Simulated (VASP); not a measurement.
# CdO (Fm-3m) in VASP: elastic constants with PBEsol

Aim: the elastic constants of CdO with PBEsol.

All numbers are computed with VASP 6.6.1; they aren't measurements. Logs are shortened: lines on timing, memory, paths and dates and some standing lists are left out, and cuts for length are marked.

### 1 The cell of the first run

Symmetry: Fm-3m, No. 225, cubic system. The conventional cell has a = 4.691 Å, b = 4.691 Å, c = 4.691 Å, α = 90.00°, β = 90.00°, γ = 90.00°. Cd (site symmetry m-3m) has 6 O at 2.35 Å within 3.1 Å. O (site symmetry m-3m) has 6 Cd at 2.35 Å within 3.1 Å.

### 2 Elastic constants, PBEsol

INCAR

```
PREC = Accurate
ENCUT = 600
EDIFF = 1E-8
ISMEAR = -1
SIGMA = 0.05
LREAL = F
LASPH = T
NELM = 120
ALGO = Normal
ISIF = 3
LWAVE = F
LCHARG = F
GGA = PS
NBANDS = 16
IBRION = 6
NFREE = 2
POTIM = 0.015
NSW = 1
GGA_COMPAT = F
```

KPOINTS

```
Automatic mesh
0
Gamma
  18 18 18
```

POSCAR

```
CdO
1.0
    0.0000000000      2.3453789006      2.3453789006
    2.3453789006      0.0000000000      2.3453789006
    2.3453789006      2.3453789006      0.0000000000
Cd O
1 1
Direct
    0.0000000000      0.0000000000      0.0000000000
    0.5000000000      0.5000000000      0.5000000000
```

Potentials or basis: VASP PAW PBE potentials, release 64 (Cd, O).

Run with:

```sh
> cat potpaw_PBE.64/Cd/POTCAR potpaw_PBE.64/O/POTCAR > POTCAR
> mpirun -np 1 vasp_std > vasp.out
```

OUTCAR:

```text
PREC = Accurate
   ENCUT = 600
   EDIFF = 1E-8
   ISMEAR = -1
   LREAL = F
   LASPH = T
   NELM = 120
   ISIF = 3
   GGA = PS
   IBRION = 6
   NFREE = 2
   POTIM = 0.015
   NSW = 1

 ion  position               nearest neighbor table
   1  0.000  0.000  0.000-   2 2.35   2 2.35   2 2.35   2 2.35   2 2.35   2 2.35
   2  0.500  0.500  0.500-   1 2.35   1 2.35   1 2.35   1 2.35   1 2.35   1 2.35

  LATTYP: Found a face centered cubic cell.
 ALAT       =     4.6907578012

  Lattice vectors:

 A1 = (   0.0000000000,   2.3453789006,   2.3453789006)
 A2 = (   2.3453789006,   0.0000000000,   2.3453789006)
 A3 = (   2.3453789006,   2.3453789006,   0.0000000000)

Analysis of symmetry for initial positions (statically):
=====================================================================
 Subroutine PRICEL returns:
 Original cell was already a primitive cell.

 Routine SETGRP: Setting up the symmetry group for a
 face centered cubic supercell.

 Subroutine GETGRP returns: Found 48 space group operations
 (whereof 48 operations were pure point group operations)
 out of a pool of 48 trial point group operations.

The static configuration has the point symmetry O_h .

Analysis of symmetry for dynamics (positions and initial velocities):
=====================================================================
 Subroutine PRICEL returns:
 Original cell was already a primitive cell.

 Routine SETGRP: Setting up the symmetry group for a
 face centered cubic supercell.

 Subroutine GETGRP returns: Found 48 space group operations
 (whereof 48 operations were pure point group operations)
 out of a pool of 48 trial point group operations.

The dynamic configuration has the point symmetry O_h .

 Subroutine INISYM returns: Found 48 space group operations
 (whereof 48 operations are pure point group operations),
 and found     1 'primitive' translations
[... 346 lines left out ...]
      3      -4.7386      2.00000
      4      -4.7383      2.00000
      5      -4.4314      2.00000
      6      -4.4302      2.00000
[... 433 lines left out ...]
      3      -4.9876      2.00000
      4      -4.9199      2.00000
      5      -4.4953      2.00000
      6      -4.3650      2.00000
[... 8 lines left out ...]
     15      20.4299      0.00000
     16      22.1214      0.00000

 [... further k-points ...]

------------------------ aborting loop because EDIFF is reached ----------------------------------------

  FORCE on cell =-STRESS in cart. coord.  units (eV):
  Direction    XX          YY          ZZ          XY          YZ          ZX
  --------------------------------------------------------------------------------------
  -------------------------------------------------------------------------------------
  Total        0.2266371      0.2184834      0.2184834      0.0000000      0.0000000      0.0000000
  in kB       14.0725427     13.5662554     13.5662554      0.0000000      0.0000000      0.0000000
  external PRESSURE =      13.7350178 kB  Pullay stress =       0.0000000 kB
[... 17 lines left out ...]
  FREE ENERGIE OF THE ION-ELECTRON SYSTEM (eV)
  ---------------------------------------------------
  free  energy   TOTEN  =        -8.5042987592 eV

  energy  without entropy=       -8.5032227993  energy(sigma->0) =       -8.50376078

 INTERNAL STRAIN TENSORS FROM STRAINED CELLS
 ============================================

 INTERNAL STRAIN TENSOR FOR ION    1 for displacements in x,y,z  (eV/Angst):
          X           Y           Z          XY          YZ          ZX
  --------------------------------------------------------------------------------
  x     0.00000     0.00000     0.00000     0.00000    -0.00000     0.00000
  y     0.00000     0.00000    -0.00000    -0.00000    -0.00000    -0.00000
  z    -0.00000     0.00000     0.00000     0.00000     0.00000     0.00000

 INTERNAL STRAIN TENSORS FROM DISPLACED ATOMS
 ============================================

 INTERNAL STRAIN TENSOR FOR ION    1 for displacements in x,y,z  (eV/Angst):
          X           Y           Z          XY          YZ          ZX
  --------------------------------------------------------------------------------
  x     0.00000     0.00000     0.00000     0.00000     0.00000     0.00000
  y     0.00000     0.00000     0.00000     0.00000     0.00000     0.00000
  z     0.00000     0.00000     0.00000     0.00000     0.00000     0.00000

 INTERNAL STRAIN TENSOR FOR ION    2 for displacements in x,y,z  (eV/Angst):
          X           Y           Z          XY          YZ          ZX
  --------------------------------------------------------------------------------
  x     0.00000     0.00000     0.00000     0.00000     0.00000     0.00000
  y     0.00000     0.00000     0.00000     0.00000     0.00000     0.00000
  z     0.00000     0.00000     0.00000     0.00000     0.00000     0.00000

 Eigenvectors and eigenvalues of the dynamical matrix
 ----------------------------------------------------

   1 f  =    8.040198 THz    50.518056 2PiTHz  268.192150 cm-1    33.251574 meV
             X         Y         Z           dx          dy          dz
      0.000000  0.000000  0.000000     0.000000   -0.353614    0.000000
      2.345379  2.345379  2.345379     0.000000    0.935392    0.000000
[... 21 lines left out ...]
   6 f/i=    0.005385 THz     0.033834 2PiTHz    0.179617 cm-1     0.022270 meV
             X         Y         Z           dx          dy          dz
      0.000000  0.000000  0.000000     0.497800    0.687421   -0.393197
      2.345379  2.345379  2.345379     0.188188    0.259872   -0.148643

--------------------------------------------------------------------------------------------------------

 ELASTIC MODULI CONTR FROM IONIC RELAXATION (kBar)
 Direction    XX          YY          ZZ          XY          YZ          ZX
 --------------------------------------------------------------------------------
 XX           0.0000      0.0000      0.0000      0.0000      0.0000      0.0000
 YY           0.0000      0.0000      0.0000      0.0000      0.0000      0.0000
 ZZ           0.0000      0.0000      0.0000      0.0000      0.0000      0.0000
 XY           0.0000      0.0000      0.0000      0.0000      0.0000      0.0000
 YZ           0.0000      0.0000      0.0000      0.0000      0.0000      0.0000
 ZX           0.0000      0.0000      0.0000      0.0000      0.0000      0.0000
 --------------------------------------------------------------------------------

 TOTAL ELASTIC MODULI (kBar)
 Direction    XX          YY          ZZ          XY          YZ          ZX
 --------------------------------------------------------------------------------
 XX        2269.2192   1124.8728   1124.8728      0.0000      0.0000     -0.0000
 YY        1124.8728   2269.2192   1124.8728      0.0000      0.0000      0.0000
 ZZ        1124.8728   1124.8728   2269.2192      0.0000      0.0000      0.0000
 XY           0.0000      0.0000      0.0000    458.3779     -0.0000      0.0000
 YZ           0.0000      0.0000      0.0000     -0.0000    458.3779      0.0000
 ZX          -0.0000      0.0000      0.0000      0.0000      0.0000    458.3779
 --------------------------------------------------------------------------------
```

OSZICAR:

```text
N       E                     dE             d eps       ncg     rms          rms(c)
DAV:   1     0.124616664355E+03    0.12462E+03   -0.11284E+04  6552   0.130E+03
DAV:   2    -0.632578225460E+01   -0.13094E+03   -0.11989E+03  7096   0.305E+02
DAV:   3    -0.100627703133E+02   -0.37370E+01   -0.37304E+01  7520   0.562E+01
[... 195 lines left out ...]
DAV:   3    -0.850431839431E+01    0.18452E-03   -0.25903E-04 17448   0.149E-01    0.323E-02
DAV:   4    -0.850429844869E+01    0.19946E-04   -0.10790E-04 20056   0.872E-02    0.168E-02
DAV:   5    -0.850429918586E+01   -0.73718E-06   -0.95213E-06 16480   0.247E-02    0.102E-02
DAV:   6    -0.850429875477E+01    0.43109E-06   -0.92971E-07 19416   0.102E-02    0.131E-03
DAV:   7    -0.850429876155E+01   -0.67832E-08   -0.27386E-07 16768   0.428E-03    0.707E-04
DAV:   8    -0.850429875923E+01    0.23258E-08   -0.66342E-09 12080   0.726E-04
  17 F= -.85042988E+01 E0= -.85037608E+01  d E =-.107596E-02
```

Wall time 34 min (1 thread of Intel Xeon 6975P-C (Granite Rapids), shared host); peak memory 1.2 GiB.

What came out:

```yaml
Elastic_constants_C11_C12_C44: 228, 114, 46 GPa
Voigt_bulk_modulus: 152 GPa
Highest_phonon_frequency_at_Γ_LO-TO_splitting_left_out: 268 cm⁻¹
```

Phonon frequencies in cm⁻¹ (negative: imaginary):
| q point | frequencies |
| --- | --- |
| (0.000, 0.000, 0.000) | 0 0 0 268 268 268 |

Elastic tensor in Voigt notation (GPa, in the Cartesian axes of the cell as first typed):
```
228 114 114   0   0   0
114 228 114   0   0   0
114 114 228   0   0   0
  0   0   0  46   0   0
  0   0   0   0  46   0
  0   0   0   0   0  46
```

Clamped-ion elastic tensor (GPa):
```
228 114 114   0   0   0
114 228 114   0   0   0
114 114 228   0   0   0
  0   0   0  46   0   0
  0   0   0   0  46   0
  0   0   0   0   0  46
```

Note on the elastic constants: the cell is under a pressure of 1.4 GPa, the mean of the first three numbers on the first "in kB" line of OUTCAR. That line isn't among those quoted here. By convention, VASP's IBRION = 6 tables give the curvature of the energy in logarithmic strain, while the moduli and stability follow from the slopes of stress against strain. In a stressed cell the two differ by the pressure in the nine constants of the upper-left block (C11, C12, …, C33). So 1.4 GPa was added to those nine, and the others, such as C44, are unchanged. That makes C11 228 GPa in place of 227, and the Voigt bulk modulus 152 GPa in place of 151. The table in the OUTCAR excerpt is as VASP printed it.

Caveat: the cell is under stress, which shifts elastic constants; the PAW data sets were made with another functional, which shifts forces and pressure a little.
